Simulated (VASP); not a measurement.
# Si (a cell with a defect) in VASP: further runs

Si (a cell with a defect) is run at these levels: PBE; tasks: single point.

Everything below comes from runs of VASP 6.6.1. Logs are shortened: lines on timing, memory, paths and dates and some standing lists are left out, and cuts for length are marked.

### 1 The cell of the first run

The cell holds a defect, 53 atoms: a = 11.604 Å, b = 11.604 Å, c = 11.604 Å, α = 60.00°, β = 60.00°, γ = 60.00°.

### 2 Single point, PBE

INCAR

```
SYSTEM = Si
ALGO = Normal
EDIFF = 1E-7
ENCUT = 520
GGA = PE
ISIF = 2
ISMEAR = 0
LASPH = .TRUE.
LCHARG = .TRUE.
LELF = .TRUE.
LREAL = Auto
LUSENCCL = .FALSE.
LVHAR = .TRUE.
LWAVE = .FALSE.
NBANDS = 138
NELECT = 210.0
NELM = 80
PREC = Accurate
SIGMA = 0.02
```

KPOINTS

```
k-points
0
G
  2 2 2
  0 0 0
```

POSCAR

```
Si
1.0
    8.2051406440      0.0000000000      8.2051406440
    8.2051406440      8.2051406440      0.0000000000
    0.0000000000      8.2051406440      8.2051406440
Si
53
Direct
    0.1781920096      0.1781922533      0.1781922533
    0.2493671454      0.5824907466      0.2493673891
    0.2498383134      0.9258858354      0.2498385572
    0.5824908076      0.2493675720      0.2493676938
    0.5823132360      0.5823133578      0.2493112658
    0.5820511442      0.9156501791      0.2506684028
    0.9258856526      0.2498384962      0.2498386181
    0.9156508494      0.5820510832      0.2506680981
    0.9177862790      0.9177861571      0.2501459255
    0.2493670235      0.2493671454      0.5824907466
    0.2493110220      0.5823134797      0.5823133578
    0.2506676716      0.9156513978      0.5820512661
    0.5823132969      0.2493112049      0.5823134188
    0.5827627103      0.5827628322      0.5827628322
    0.5831419238      0.9159937442      0.5831420457
    0.9156512759      0.2506677934      0.5820512661
    0.9159936832      0.5831419847      0.5831419847
    0.9166399244      0.9166400463      0.5832308924
    0.2498383134      0.2498384353      0.9258858354
    0.2506679153      0.5820512661      0.9156509103
    0.2501456817      0.9177862790      0.9177862790
    0.5820511442      0.2506684028      0.9156501791
    0.5831418628      0.5831419847      0.9159938051
    0.5832307705      0.9166399244      0.9166400463
    0.9177863399      0.2501458645      0.9177860961
    0.9166399854      0.5832308315      0.9166399854
    0.9167231040      0.9167231040      0.9167229821
    0.1645347178      0.5019835343      0.1645347178
    0.1674401524      0.8371671246      0.1674401524
    0.5019859718      0.1645339865      0.1645338646
    0.4992226432      0.4992230088      0.1660535826
    0.4996264144      0.8325329566      0.1670316280
    0.8371673684      0.1674400305      0.1674400305
    0.8325328957      0.4996267191      0.1670315671
    0.8350359607      0.8350358388      0.1660689998
    0.1645350834      0.1645350834      0.5019825593
    0.1660534608      0.4992226432      0.4992228869
    0.1670315062      0.8325330785      0.4996267801
    0.4992225822      0.1660535217      0.4992230697
    0.4993938164      0.4993939382      0.4993940601
    0.5001143403      0.8322101712      0.5001149496
    0.8325330176      0.1670315671      0.4996268410
    0.8322102321      0.5001145231      0.5001146450
    0.8332737727      0.8332737727      0.5003383462
    0.1674402134      0.1674402134      0.8371669418
    0.1670315062      0.4996266582      0.8325330785
    0.1660691826      0.8350357778      0.8350356560
    0.4996264144      0.1670316280      0.8325329566
    0.5001144012      0.5001148887      0.8322101103
    0.5003382243      0.8332737727      0.8332737727
    0.8350359607      0.1660691217      0.8350357169
    0.8332737118      0.5003382852      0.8332738336
    0.8333959522      0.8333960741      0.8333960741
```

Potentials or basis: VASP PAW PBE potentials, release 64 (Si).

Command:

```sh
cat potpaw_PBE.64/Si/POTCAR > POTCAR
mpirun -np 1 vasp_std > vasp.out
```

OUTCAR:

```text
SYSTEM = Si
   EDIFF = 1E-7
   ENCUT = 520
   GGA = PE
   ISIF = 2
   ISMEAR = 0
   LASPH = .TRUE.
   LREAL = Auto
   NELECT = 210.0
   NELM = 80
   PREC = Accurate

 ion  position               nearest neighbor table
   1  0.178  0.178  0.178-   7 2.40   3 2.40  19 2.40
   2  0.249  0.582  0.249-  37 2.37  31 2.37  28 2.37  29 2.41
   3  0.250  0.926  0.250-  32 2.37  38 2.37  29 2.40   1 2.40
   4  0.582  0.249  0.249-  39 2.37  31 2.37  30 2.37  33 2.41
   5  0.582  0.582  0.249-  31 2.36  40 2.37  32 2.37  34 2.37
   6  0.582  0.916  0.251-  30 2.36  32 2.36  41 2.36  35 2.40
   7  0.926  0.250  0.250-  42 2.37  34 2.37  33 2.40   1 2.40
[... 18 lines left out ...]
  26  0.917  0.583  0.917-  52 2.37  53 2.37  46 2.37  34 2.37
  27  0.917  0.917  0.917-  35 2.36  51 2.36  47 2.36  53 2.37
  28  0.165  0.502  0.165-  20 2.36   8 2.36   2 2.37
  29  0.167  0.837  0.167-   9 2.37  21 2.37   3 2.40   2 2.41
  30  0.502  0.165  0.165-  22 2.36   6 2.36   4 2.37
  31  0.499  0.499  0.166-   5 2.36   4 2.37   2 2.37  23 2.37
  32  0.500  0.833  0.167-   6 2.36   3 2.37   5 2.37  24 2.37
  33  0.837  0.167  0.167-   9 2.37  25 2.37   7 2.40   4 2.41
  34  0.833  0.500  0.167-   8 2.36   7 2.37   5 2.37  26 2.37
  35  0.835  0.835  0.166-  27 2.36   9 2.36   8 2.40   6 2.40
  36  0.165  0.165  0.502-  12 2.36  16 2.36  10 2.37
  37  0.166  0.499  0.499-  11 2.36  10 2.37   2 2.37  17 2.37
  38  0.167  0.833  0.500-  12 2.36   3 2.37  11 2.37  18 2.37
  39  0.499  0.166  0.499-  13 2.36   4 2.37  10 2.37  15 2.37
  40  0.499  0.499  0.499-  13 2.37   5 2.37  11 2.37  14 2.37
  41  0.500  0.832  0.500-  14 2.36   6 2.36  12 2.36  15 2.37
  42  0.833  0.167  0.500-  16 2.36   7 2.37  13 2.37  18 2.37
[... 9 lines left out ...]
  52  0.833  0.500  0.833-  26 2.37  17 2.37  23 2.37  25 2.37
  53  0.833  0.833  0.833-  27 2.37  18 2.37  24 2.37  26 2.37

  LATTYP: Found a face centered cubic cell.
 ALAT       =    16.4102812880

  Lattice vectors:

 A1 = (   8.2051406440,   0.0000000000,   8.2051406440)
 A2 = (   8.2051406440,   8.2051406440,   0.0000000000)
 A3 = (   0.0000000000,   8.2051406440,   8.2051406440)

Analysis of symmetry for initial positions (statically):
=====================================================================
 Subroutine PRICEL returns:
 Original cell was already a primitive cell.

 Routine SETGRP: Setting up the symmetry group for a
 face centered cubic supercell.

 Subroutine GETGRP returns: Found  6 space group operations
 (whereof  6 operations were pure point group operations)
 out of a pool of 48 trial point group operations.

The static configuration has the point symmetry C_3v.

Analysis of symmetry for dynamics (positions and initial velocities):
=====================================================================
 Subroutine PRICEL returns:
 Original cell was already a primitive cell.

 Routine SETGRP: Setting up the symmetry group for a
 face centered cubic supercell.

 Subroutine GETGRP returns: Found  6 space group operations
 (whereof  6 operations were pure point group operations)
 out of a pool of 48 trial point group operations.

The dynamic configuration has the point symmetry C_3v.

 Subroutine INISYM returns: Found  6 space group operations
 (whereof  6 operations are pure point group operations),
 and found     1 'primitive' translations

----------------------------------------------------------------------------------------

                                     Primitive cell

  volume of cell :    1104.8112

  direct lattice vectors                    reciprocal lattice vectors
     8.205140644  0.000000000  8.205140644     0.060937408 -0.060937408  0.060937408
     8.205140644  8.205140644  0.000000000     0.060937408  0.060937408 -0.060937408
     0.000000000  8.205140644  8.205140644    -0.060937408  0.060937408  0.060937408

  length of vectors
    11.603821180 11.603821180 11.603821180     0.105546686  0.105546686  0.105546686

  position of ions in fractional coordinates (direct lattice)
[... 51 lines left out ...]
 Gauss-broadening in eV      SIGMA  =   0.02
  energy-cutoff  :      520.00
  volume of cell :     1104.81
 maximum number of plane-waves:     29794
 NGX is ok and might be reduce to    90

 number of electron     210.0000008 magnetization

 Free energy of the ion-electron system (eV)
  ---------------------------------------------------
  ext. energy  EPLUGINS =         0.00000000
  ---------------------------------------------------
  free energy    TOTEN  =      -294.17124895 eV

  energy without entropy =     -294.16279936  energy(sigma->0) =     -294.16702415

 E-fermi :   5.0137     XC(G=0):  -9.2267

 val. band max:        4.9972097576   @ k =   0.5000   0.0000   0.0000
 cond. band min:       5.0193219733   @ k =   0.5000   0.0000   0.0000
 fundamental gap:      0.0221122157
 Fermi energy:         5.0136700752

 k-point     1 :       0.0000    0.0000    0.0000
  band No.  band energies     occupation
      1      -6.3094      2.00000
      2      -5.0264      2.00000
      3      -5.0124      2.00000
      4      -5.0124      2.00000
      5      -5.0080      2.00000
      6      -4.9895      2.00000
[... 109 lines left out ...]
    116       7.0350      0.00000
    117       7.0654      0.00000

 k-point     2 :       0.5000    0.0000    0.0000
  band No.  band energies     occupation
      1      -6.0015      2.00000
      2      -5.9158      2.00000
      3      -5.0922      2.00000
      4      -5.0856      2.00000
      5      -5.0795      2.00000
      6      -5.0671      2.00000
[... 109 lines left out ...]
    116       7.4404      0.00000
    117       7.4456      0.00000

 k-point     3 :       0.5000    0.5000    0.5000
  band No.  band energies     occupation
      1      -5.9825      2.00000
      2      -5.9361      2.00000
      3      -5.0875      2.00000
      4      -5.0875      2.00000
      5      -5.0867      2.00000
      6      -5.0591      2.00000
[... 109 lines left out ...]
    116       7.4302      0.00000
    117       7.4302      0.00000

 k-point     4 :       0.5000    0.5000    0.0000
  band No.  band energies     occupation
      1      -5.8724      2.00000
      2      -5.8174      2.00000
      3      -5.4256      2.00000
      4      -5.4156      2.00000
      5      -5.4034      2.00000
      6      -5.2563      2.00000
[... 109 lines left out ...]
    116       7.5225      0.00000
    117       7.5433      0.00000
 [bands above 117 left out]

------------------------ aborting loop because EDIFF is reached ----------------------------------------

  FORCE on cell =-STRESS in cart. coord.  units (eV):
  Direction    XX          YY          ZZ          XY          YZ          ZX
  --------------------------------------------------------------------------------------
  -------------------------------------------------------------------------------------
  Total      -24.1368994    -24.1368994    -24.1368994      0.0768699      0.0768699      0.0768699
  in kB      -35.0028961    -35.0028961    -35.0028961      0.1114753      0.1114753      0.1114753
  external PRESSURE =     -35.0028961 kB  Pullay stress =       0.0000000 kB

 VOLUME and BASIS-vectors are now :
 -----------------------------------------------------------------------------
  energy-cutoff  :      520.00
  volume of cell :     1104.81
      direct lattice vectors                 reciprocal lattice vectors
     8.205140644  0.000000000  8.205140644     0.060937408 -0.060937408  0.060937408
     8.205140644  8.205140644  0.000000000     0.060937408  0.060937408 -0.060937408
     0.000000000  8.205140644  8.205140644    -0.060937408  0.060937408  0.060937408

 POSITION                                       TOTAL-FORCE (eV/Angst)
 -----------------------------------------------------------------------------------
      2.92418      2.92418      2.92418        -0.128635     -0.128635     -0.128635
      6.82551      6.82551      4.09219         0.014396      0.014396      0.012227
      9.64698      9.64698      4.09992        -0.037866     -0.037866      0.015302
      6.82552      4.09219      6.82552         0.014396      0.012227      0.014396
      9.55592      6.82360      6.82360         0.012446      0.004608      0.004608
     12.28885      9.56981      6.83258        -0.000793     -0.000064      0.004852
[... 45 lines left out ...]
     10.94247     10.94247     13.67426         0.000108      0.000108      0.006824
     13.67626     13.67626     13.67626         0.004743      0.004743      0.004743
 -----------------------------------------------------------------------------------
    total drift:                               -0.023180     -0.020585     -0.022238

  FREE ENERGIE OF THE ION-ELECTRON SYSTEM (eV)
  ---------------------------------------------------
  free  energy   TOTEN  =      -294.1712489465 eV

  energy  without entropy=     -294.1627993571  energy(sigma->0) =     -294.16702415
```

It took 3 min on 1 × NVIDIA H100 80GB with 1 thread of Intel Xeon Platinum 8481C at 2.70GHz (Sapphire Rapids), shared host; peak memory 1.9 GiB.

What came out:

* Free energy: -294.1712 eV
* Largest force: 0.223 eV/Å

Forces on the atoms (eV/Å):
```
Si  -0.129 -0.129 -0.129
Si   0.014  0.014  0.012
Si  -0.038 -0.038  0.015
Si   0.014  0.012  0.014
Si   0.012  0.005  0.005
Si  -0.001  0.000  0.005
Si  -0.038  0.015 -0.038
Si  -0.001  0.005  0.000
Si  -0.005 -0.001 -0.001
Si   0.012  0.014  0.014
Si   0.005  0.012  0.005
Si   0.000 -0.001  0.005
Si   0.005  0.005  0.012
Si  -0.001 -0.001 -0.001
Si   0.006  0.006 -0.001
Si   0.000  0.005 -0.001
Si   0.006 -0.001  0.006
Si  -0.001 -0.004 -0.004
Si   0.015 -0.038 -0.038
Si   0.005 -0.001  0.000
Si  -0.001 -0.005 -0.001
Si   0.005  0.000 -0.001
Si  -0.001  0.006  0.006
Si  -0.004 -0.001 -0.004
Si  -0.001 -0.001 -0.005
Si  -0.004 -0.004 -0.001
Si   0.002  0.002  0.002
Si   0.038  0.038  0.002
Si  -0.010 -0.010 -0.002
Si   0.038  0.002  0.038
Si   0.012  0.014  0.014
Si   0.006  0.003  0.002
Si  -0.010 -0.002 -0.010
Si   0.006  0.002  0.003
Si  -0.007 -0.006 -0.006
Si   0.002  0.038  0.038
Si   0.014  0.012  0.014
Si   0.003  0.006  0.002
Si   0.014  0.014  0.012
Si   0.006  0.006  0.006
Si   0.002  0.002  0.001
Si   0.003  0.002  0.006
Si   0.002  0.001  0.002
Si   0.007  0.000  0.000
Si  -0.002 -0.010 -0.010
Si   0.002  0.006  0.003
Si  -0.006 -0.007 -0.006
Si   0.002  0.003  0.006
Si   0.001  0.002  0.002
Si   0.000  0.007  0.000
Si  -0.006 -0.006 -0.007
Si   0.000  0.000  0.007
Si   0.005  0.005  0.005
```

Caveat: the cell carries a net charge on a neutralising background, which shifts energy and pressure; the cell is charged against a uniform background, so pressure and absolute levels hang on convention.

### 3 Single point, PBE

INCAR

```
ALGO = Normal
EDIFF = 1E-6
ENCUT = 520
GGA = PE
ISIF = 2
ISMEAR = 0
LASPH = T
LCHARG = F
LREAL = Auto
LUSENCCL = F
LWAVE = F
NBANDS = 138
NELECT = 210.0
NELM = 80
PREC = Accurate
SIGMA = 0.02
```

KPOINTS

```
k-points
0
Gamma
  2 2 2
```

POSCAR

```
Si
1.0
    8.2051406440      0.0000000000      8.2051406440
    8.2051406440      8.2051406440      0.0000000000
    0.0000000000      8.2051406440      8.2051406440
Si
53
Direct
    0.2384748885      0.2384747666      0.2384750103
    0.2492265019      0.5794996949      0.2492265019
    0.2521320584      0.9146826759      0.2521320584
    0.5794995121      0.2492265628      0.2492265628
    0.5816307979      0.5816309198      0.2505975935
    0.5841336801      0.9170398567      0.2496352091
    0.9146812134      0.2521325459      0.2521325459
    0.9170400395      0.5841336191      0.2496352700
    0.9174439326      0.9174436889      0.2506133154
    0.2492266237      0.2492266237      0.5794994512
    0.2505976545      0.5816308589      0.5816307370
    0.2496352091      0.9170398567      0.5841336801
    0.5816307979      0.2505977154      0.5816306761
    0.5832706845      0.5832705626      0.5832706845
    0.5833929250      0.9163283515      0.5833929250
    0.9170400395      0.2496351481      0.5841337410
    0.9163283515      0.5833929250      0.5833929250
    0.9165520527      0.9165518090      0.5844565874
    0.2521327896      0.2521329115      0.9146802384
    0.2496352091      0.5841336801      0.9170401004
    0.2506132544      0.9174436279      0.9174439935
    0.5841337410      0.2496351481      0.9170401613
    0.5833928640      0.5833928640      0.9163284124
    0.5844565874      0.9165516871      0.9165521746
    0.9174436279      0.2506132544      0.9174438717
    0.9165518090      0.5844565874      0.9165520527
    0.9172726985      0.9172726985      0.9172728204
    0.1668282799      0.4907809232      0.1668282799
    0.1672993261      0.8341758901      0.1672994479
    0.4907811060      0.1668280971      0.1668282190
    0.4988804187      0.4988804187      0.1665208507
    0.5010156655      0.8346154316      0.1659987390
    0.8341758291      0.1672991433      0.1672992651
    0.8346154316      0.5010161530      0.1659984952
    0.8343533398      0.8343532179      0.1673555104
    0.1668281580      0.1668280362      0.4907811669
    0.1665207897      0.4988804796      0.4988803578
    0.1659986780      0.8346154925      0.5010157264
    0.4988804187      0.1665207288      0.4988804187
    0.4999436546      0.4999436546      0.4999435327
    0.5000267123      0.8334357443      0.5000267123
    0.8346155535      0.1659983733      0.5010162748
    0.8334358053      0.5000266513      0.5000267732
    0.8335246520      0.8335246520      0.5006729535
    0.1672990214      0.1672990214      0.8341758291
    0.1659983124      0.5010164577      0.8346154925
    0.1673555104      0.8343532179      0.8343533398
    0.5010165186      0.1659982515      0.8346155535
    0.5000267123      0.5000267123      0.8334358662
    0.5006729535      0.8335246520      0.8335246520
    0.8343533398      0.1673553885      0.8343533398
    0.8335246520      0.5006729535      0.8335246520
    0.8339038655      0.8339038655      0.8339039874
```

Potentials or basis: VASP PAW PBE potentials, release 64 (Si).

Command:

```sh
cat potpaw_PBE.64/Si/POTCAR > POTCAR
mpirun -np 1 vasp_std > vasp.out
```

It took 2.4 min on 1 × NVIDIA H100 80GB with 1 thread of Intel Xeon Platinum 8481C at 2.70GHz (Sapphire Rapids), shared host; peak memory 1.9 GiB.

Results (log left out):

- Free energy: -294.1711 eV
- Largest force: 0.220 eV/Å

Forces in eV/Å, atoms in the order of the input:
```
Si   0.127  0.127  0.127
Si   0.013  0.013  0.001
Si  -0.039 -0.039 -0.005
Si   0.013  0.001  0.013
Si   0.006  0.007  0.007
Si  -0.001 -0.001 -0.001
Si  -0.039 -0.005 -0.039
Si  -0.001 -0.001 -0.001
Si  -0.011 -0.014 -0.014
Si   0.001  0.013  0.013
Si   0.007  0.006  0.007
Si  -0.001 -0.001 -0.001
Si   0.007  0.007  0.006
Si  -0.009 -0.009 -0.009
Si  -0.005 -0.005 -0.004
Si  -0.001 -0.001 -0.001
Si  -0.005 -0.004 -0.005
Si  -0.002  0.001  0.001
Si  -0.005 -0.039 -0.039
Si  -0.001 -0.001 -0.001
Si  -0.014 -0.011 -0.014
Si  -0.001 -0.001 -0.001
Si  -0.004 -0.005 -0.005
Si   0.001 -0.002  0.001
Si  -0.014 -0.014 -0.011
Si   0.001  0.001 -0.002
Si  -0.004 -0.004 -0.004
Si   0.037  0.037 -0.015
Si  -0.014 -0.014 -0.012
Si   0.037 -0.015  0.037
Si   0.005  0.002  0.002
Si   0.000 -0.005  0.000
Si  -0.014 -0.012 -0.014
Si   0.000  0.000 -0.005
Si  -0.012 -0.003 -0.003
Si  -0.015  0.037  0.037
Si   0.002  0.005  0.002
Si  -0.005  0.000  0.000
Si   0.002  0.002  0.005
Si   0.003  0.003  0.003
Si  -0.001 -0.001 -0.001
Si  -0.005  0.000  0.000
Si  -0.001 -0.001 -0.001
Si  -0.001 -0.008 -0.008
Si  -0.012 -0.014 -0.014
Si   0.000  0.000 -0.005
Si  -0.003 -0.012 -0.003
Si   0.000 -0.005  0.000
Si  -0.001 -0.001 -0.001
Si  -0.008 -0.001 -0.008
Si  -0.003 -0.003 -0.012
Si  -0.008 -0.008 -0.001
Si   0.000  0.000  0.000
```

Levels at points of the mesh, in eV from the Fermi level:
```
           k point  band 102  band 103  band 104  band 105  band 106  band 107
(0.00, 0.00, 0.00)     -0.50      0.17      0.19      0.19      1.09      1.09
(0.50, 0.00, 0.00)     -0.30     -0.29     -0.03     -0.02      0.01      0.99
(0.50, 0.50, 0.50)     -0.31     -0.31     -0.12      0.01      0.01      0.97
(0.50, 0.50, 0.00)     -0.42     -0.42     -0.20     -0.15     -0.10      0.88
```

Caveat: the cell carries a net charge on a neutralising background, which shifts energy and pressure; the cell is charged against a uniform background, so pressure and absolute levels hang on convention.
